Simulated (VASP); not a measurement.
# TePb (Pm-3m) in VASP: further runs

Runs on TePb. Level: r2SCAN. Tasks: single point, relaxation of cell and atoms.

Everything below comes from runs of VASP 6.6.1. Logs are shortened: lines on timing, memory, paths and dates and some standing lists are left out, and cuts for length are marked.

## (1) The cell of the first run

It takes space group Pm-3m (No. 221, cubic). Conventional cell: a = 3.988 Å, b = 3.988 Å, c = 3.988 Å, α = 90.00°, β = 90.00°, γ = 90.00°. Within 4.5 Å of Pb (site symmetry m-3m) lie 8 Te at 3.45 Å and 6 Pb at 3.99 Å. Te (site symmetry m-3m) has 8 Pb at 3.45 Å and 6 Te at 3.99 Å within 4.5 Å.

## (2) Single point, r2SCAN

File POSCAR:

```
TePb
1.0
    3.9882148546      0.0000000000      0.0000000000
    0.0000000000      3.9882148546      0.0000000000
    0.0000000000      0.0000000000      3.9882148546
Pb Te
1 1
Direct
    0.0000000000      0.0000000000      0.0000000000
    0.5000000000      0.5000000000      0.5000000000
```

File INCAR.step1:

```
  PREC = Accurate
  ENCUT = 520
  ISMEAR = 0
  SIGMA = 0.1
  LREAL = False
  LASPH = True
  NELM = 100
  NBANDS = 17
  GGA = PE
  ALGO = Normal
  EDIFF = 1E-4
  LWAVE = True
  LCHARG = False
```

File INCAR.step2:

```
  PREC = Accurate
  ENCUT = 520
  EDIFF = 1E-7
  ISMEAR = 0
  SIGMA = 0.1
  LREAL = False
  LASPH = True
  NELM = 100
  ALGO = Normal
  ISIF = 2
  LWAVE = False
  LCHARG = True
  METAGGA = R2SCAN
  LMIXTAU = True
  LELF = True
  LVHAR = True
  NBANDS = 17
  ISTART = 1
```

File KPOINTS:

```
regular mesh
0
Gamma
  10 10 10
```

Potentials or basis: VASP PAW PBE potentials, release 64 (Pb_d, Te).

Launch:

```sh
$ cat potpaw_PBE.64/Pb_d/POTCAR potpaw_PBE.64/Te/POTCAR > POTCAR
$ cp INCAR.step1 INCAR
$ mpirun -np 1 vasp_std > vasp.out
$ cp INCAR.step2 INCAR
$ mpirun -np 1 vasp_std > vasp.out
```

OUTCAR:

```text
PREC = Accurate
   ENCUT = 520
   EDIFF = 1E-7
   ISMEAR = 0
   LREAL = False
   LASPH = True
   NELM = 100
   ISIF = 2
   METAGGA = R2SCAN
   ISTART = 1

 ion  position               nearest neighbor table
   1  0.000  0.000  0.000-   2 3.45   2 3.45   2 3.45   2 3.45   2 3.45   2 3.45   2 3.45   2 3.45

   2  0.500  0.500  0.500-   1 3.45   1 3.45   1 3.45   1 3.45   1 3.45   1 3.45   1 3.45   1 3.45

  LATTYP: Found a simple cubic cell.
 ALAT       =     3.9882148546

  Lattice vectors:

 A1 = (   3.9882148546,   0.0000000000,   0.0000000000)
 A2 = (   0.0000000000,   3.9882148546,   0.0000000000)
 A3 = (   0.0000000000,   0.0000000000,   3.9882148546)

Analysis of symmetry for initial positions (statically):
=====================================================================
 Subroutine PRICEL returns:
 Original cell was already a primitive cell.

 Routine SETGRP: Setting up the symmetry group for a
 simple cubic supercell.

 Subroutine GETGRP returns: Found 48 space group operations
 (whereof 48 operations were pure point group operations)
 out of a pool of 48 trial point group operations.

The static configuration has the point symmetry O_h .

Analysis of symmetry for dynamics (positions and initial velocities):
=====================================================================
 Subroutine PRICEL returns:
 Original cell was already a primitive cell.

 Routine SETGRP: Setting up the symmetry group for a
 simple cubic supercell.

 Subroutine GETGRP returns: Found 48 space group operations
 (whereof 48 operations were pure point group operations)
 out of a pool of 48 trial point group operations.

The dynamic configuration has the point symmetry O_h .

 Subroutine INISYM returns: Found 48 space group operations
 (whereof 48 operations are pure point group operations),
 and found     1 'primitive' translations

----------------------------------------------------------------------------------------

                                     Primitive cell

  volume of cell :      63.4360

  direct lattice vectors                    reciprocal lattice vectors
     3.988214855  0.000000000  0.000000000     0.250738748  0.000000000  0.000000000
     0.000000000  3.988214855  0.000000000     0.000000000  0.250738748  0.000000000
     0.000000000  0.000000000  3.988214855     0.000000000  0.000000000  0.250738748

  length of vectors
[... 81 lines left out ...]
   NELM   =    100;   NELMIN=  2; NELMDL=  0     # of ELM steps
   EDIFF  = 0.1E-06   stopping-criterion for ELM
   LREAL  =      F    real-space projection
   EDIFFG = 0.1E-05   stopping-criterion for IOM
   NSW    =      0    number of steps for IOM
   IBRION =     -1    ionic relax: 0-MD 1-quasi-New 2-CG
   NFREE  =      0    steps in history (QN), initial steepest desc. (CG)
   ISIF   =      2    stress and relaxation
   ISYM   =      2    0-nonsym 1-usesym 2-fastsym
   POTIM  = 0.5000    time-step for ionic-motion
   TEBEG  =    0.0;   TEEND  =   0.0 temperature during run
   PSTRESS=    0.0 pullay stress
   NELECT =      20.0000    total number of electrons
   NUPDOWN=      -1.0000    fix difference up-down
   EMIN   =  10.00;   EMAX   =-10.00  energy-range for DOS
   EFERMI =   0.00;   METHOD = LEGACY
   ISMEAR =     0;   SIGMA  =   0.10  broadening in eV -4-tet -1-fermi 0-gaus
   EFERMI_NEDOS =   21; number of points for ismear=-14 and -15
   IALGO  =     38    algorithm
   IMIX   =      4    mixing-type and parameters
     AMIX     =   0.40;   BMIX     =  1.00
     AMIX_MAG =   1.60;   BMIX_MAG =  1.00
  volume/ion in A,a.u.               =      31.72       214.04
  Fermi-wavevector in a.u.,A,eV,Ry     =   1.114225  2.105580 16.891601  1.241498
  Thomas-Fermi vector in A             =   2.250818
   LORBIT       =      0    0 simple, 1 ext, 2 COOP (PROOUT), +10 PAW based schemes
   METAGGA = R2SCAN    functional components
   LHFCALC =     F    Hartree Fock is set to
   AEXX    =    0.0000 exact exchange contribution
   IVDW    =     0    specifies the selected vdW correction
   LEPSILON=     F    determine dielectric tensor
   LRPA    =     F    only Hartree local field effects (RPA)
 non-spin polarized calculation
 Gauss-broadening in eV      SIGMA  =   0.10
  energy-cutoff  :      520.00
  volume of cell :       63.44
 maximum number of plane-waves:      1743
 NGX is ok and might be reduce to    30
   NGX = 15   NGY = 15   NGZ = 15

 number of electron      20.0000006 magnetization

 Free energy of the ion-electron system (eV)
  ---------------------------------------------------
  ext. energy  EPLUGINS =         0.00000000
  ---------------------------------------------------
  free energy    TOTEN  =       -82.15284379 eV

  energy without entropy =      -82.14593975  energy(sigma->0) =      -82.14939177

 E-fermi :   6.3009     XC(G=0): -10.2276

 val. band max:        6.2994055745   @ k =   0.4000   0.3000   0.0000
 cond. band min:       6.3040970653   @ k =   0.2000   0.2000   0.1000
 fundamental gap:      0.0046914908
 Fermi energy:         6.3009236126

 k-point     1 :       0.0000    0.0000    0.0000
  band No.  band energies     occupation
      1     -11.4564      2.00000
      2     -11.4564      2.00000
      3     -11.3691      2.00000
      4     -11.3691      2.00000
      5     -11.3691      2.00000
      6      -6.2932      2.00000
[... 457 lines left out ...]
      4     -11.3893      2.00000
      5     -11.3725      2.00000
      6      -5.4110      2.00000
[... 9 lines left out ...]
     16      15.7742      0.00000
     17      15.9072      0.00000

 [... further k-points ...]

------------------------ aborting loop because EDIFF is reached ----------------------------------------

  FORCE on cell =-STRESS in cart. coord.  units (eV):
  Direction    XX          YY          ZZ          XY          YZ          ZX
  --------------------------------------------------------------------------------------
  -------------------------------------------------------------------------------------
  Total       -0.0094522     -0.0094522     -0.0094522      0.0000000     -0.0000000      0.0000000
  in kB       -0.2387296     -0.2387296     -0.2387296      0.0000000     -0.0000000      0.0000000
  external PRESSURE =      -0.2387296 kB  Pullay stress =       0.0000000 kB

 VOLUME and BASIS-vectors are now :
 -----------------------------------------------------------------------------
  energy-cutoff  :      520.00
  volume of cell :       63.44
      direct lattice vectors                 reciprocal lattice vectors
     3.988214855  0.000000000  0.000000000     0.250738748  0.000000000  0.000000000
     0.000000000  3.988214855  0.000000000     0.000000000  0.250738748  0.000000000
     0.000000000  0.000000000  3.988214855     0.000000000  0.000000000  0.250738748

 POSITION                                       TOTAL-FORCE (eV/Angst)
 -----------------------------------------------------------------------------------
      0.00000      0.00000      0.00000         0.000000      0.000000      0.000000
      1.99411      1.99411      1.99411         0.000000      0.000000      0.000000
 -----------------------------------------------------------------------------------
    total drift:                                0.000000     -0.000000     -0.000000

  FREE ENERGIE OF THE ION-ELECTRON SYSTEM (eV)
  ---------------------------------------------------
  free  energy   TOTEN  =       -82.1528437858 eV

  energy  without entropy=      -82.1459397481  energy(sigma->0) =      -82.14939177
```

OUTCAR.step1:

```text
PREC = Accurate
   ENCUT = 520
   ISMEAR = 0
   LREAL = False
   LASPH = True
[... 703 lines left out ...]
      0.00000      0.00000      0.00000         0.000000      0.000000      0.000000
      1.99411      1.99411      1.99411         0.000000      0.000000      0.000000
 -----------------------------------------------------------------------------------
    total drift:                                0.000000     -0.000000     -0.000000

  FREE ENERGIE OF THE ION-ELECTRON SYSTEM (eV)
  ---------------------------------------------------
  free  energy   TOTEN  =        -7.0700662579 eV

  energy  without entropy=       -7.0640224052  energy(sigma->0) =       -7.06704433
```

OSZICAR.step1:

```text
N       E                     dE             d eps       ncg     rms          rms(c)
DAV:   1     0.147552812254E+03    0.14755E+03   -0.92591E+03  1912   0.115E+03
DAV:   2     0.240591660513E+01   -0.14515E+03   -0.14099E+03  2046   0.298E+02
DAV:   3    -0.700490552366E+01   -0.94108E+01   -0.92436E+01  2468   0.800E+01
DAV:   4    -0.725093392498E+01   -0.24603E+00   -0.24574E+00  2508   0.141E+01
DAV:   5    -0.726061806498E+01   -0.96841E-02   -0.96838E-02  2713   0.251E+00    0.367E+00
DAV:   6    -0.706997863444E+01    0.19064E+00   -0.46668E-01  2667   0.450E+00    0.233E+00
DAV:   7    -0.707002966006E+01   -0.51026E-04   -0.42319E-02  2281   0.985E-01    0.116E+00
DAV:   8    -0.707001745819E+01    0.12202E-04   -0.34306E-03  2164   0.596E-01    0.122E-01
DAV:   9    -0.707006625792E+01   -0.48800E-04   -0.22726E-04  2484   0.956E-02
   1 F= -.70700663E+01 E0= -.70670443E+01  d E =-.604385E-02
```

Wall time 1.9 min (1 thread of Intel Xeon 6975P-C (Granite Rapids), shared host); peak memory 0.21 GiB.

What came out:

| Item | Value |
| --- | --- |
| Free energy | -82.1528 eV |
| Pressure | 0.0 GPa |
| Band gap on the k mesh | zero (band 10 reaches 6.56 eV, above the bottom of band 11 at 5.45 eV) |

Levels at points of the mesh, in eV from the Fermi level:
```
           k point  band 6  band 7  band 8  band 9  band 10  band 11  band 12  band 13  band 14  band 15
(0.00, 0.00, 0.00)  -12.59   -6.77   -1.60   -1.60    -1.60     4.56     4.56     5.70     5.70     5.70
(0.50, 0.00, 0.00)  -11.15   -9.31   -0.68   -0.13    -0.13     0.62     2.58     2.58     5.92     7.54
(0.50, 0.50, 0.00)  -10.35   -8.10   -4.49   -4.49     0.26     3.82     4.14     4.14     6.75     7.52
(0.50, 0.50, 0.50)   -9.94   -7.33   -2.52   -2.52    -2.52    -0.85    -0.85    -0.85    14.86    14.86
```

Caveat: the PAW data sets were made with another functional, which shifts forces and pressure a little; spin-orbit coupling is left out, which moves the levels of the heavy elements.

## (3) Relaxation of cell and atoms, r2SCAN

POSCAR is that of step 2.

File INCAR.step1:

```
PREC = Accurate
ENCUT = 600
ISMEAR = 0
SIGMA = 0.1
LREAL = False
LASPH = True
NELM = 80
GGA = PE
ALGO = Normal
EDIFF = 1E-4
LWAVE = True
LCHARG = False
```

File INCAR.step2:

```
PREC = Accurate
ENCUT = 600
EDIFF = 1E-6
ISMEAR = 0
SIGMA = 0.1
LREAL = False
LASPH = True
NELM = 80
ALGO = Normal
ISIF = 3
LWAVE = False
LCHARG = False
METAGGA = R2SCAN
LMIXTAU = True
IBRION = 2
NSW = 80
EDIFFG = -0.01
ISTART = 1
```

File KPOINTS:

```
Automatic mesh
0
Gamma
  10 10 10
```

Potentials or basis: VASP PAW PBE potentials, release 64 (Pb_d, Te).

Launch:

```sh
$ cat potpaw_PBE.64/Pb_d/POTCAR potpaw_PBE.64/Te/POTCAR > POTCAR
$ cp INCAR.step1 INCAR
$ mpirun -np 1 vasp_std > vasp.out
$ cp INCAR.step2 INCAR
$ mpirun -np 1 vasp_std > vasp.out
```

Run time: 64 s. Hardware: 1 thread of Intel Xeon 6975P-C (Granite Rapids), shared host; peak memory 0.23 GiB.

Results (log left out):

```
Free energy             : -82.1535 eV
Pressure after relaxing : 0.0 GPa
Band gap on the k mesh  : zero (band 10 reaches 6.56 eV, above the bottom of band 11 at 5.45 eV)
```

Final structure:
```
Pb Te
1.0
     3.98821    0.00000    0.00000
     0.00000    3.98821    0.00000
     0.00000    0.00000    3.98821
Pb Te
1 1
Direct
  0.00000 0.00000 0.00000
  0.50000 0.50000 0.50000
```

Levels at points of the mesh, in eV from the Fermi level:
| k point | band 6 | band 7 | band 8 | band 9 | band 10 | band 11 | band 12 | band 13 | band 14 |
| --- | --- | --- | --- | --- | --- | --- | --- | --- | --- |
| (0.00, 0.00, 0.00) | -12.59 | -6.78 | -1.60 | -1.60 | -1.60 | 4.56 | 4.56 | 5.70 | 5.70 |
| (0.50, 0.00, 0.00) | -11.15 | -9.31 | -0.68 | -0.13 | -0.13 | 0.62 | 2.58 | 2.58 | 5.92 |
| (0.50, 0.50, 0.00) | -10.35 | -8.10 | -4.49 | -4.49 | 0.26 | 3.82 | 4.14 | 4.14 | 6.75 |
| (0.50, 0.50, 0.50) | -9.94 | -7.33 | -2.52 | -2.52 | -2.52 | -0.85 | -0.85 | -0.85 | 14.86 |

Caveat: the relaxation stopped at its first step, so nothing moved; the PAW data sets were made with another functional, which shifts forces and pressure a little; spin-orbit coupling is left out, which moves the levels of the heavy elements.
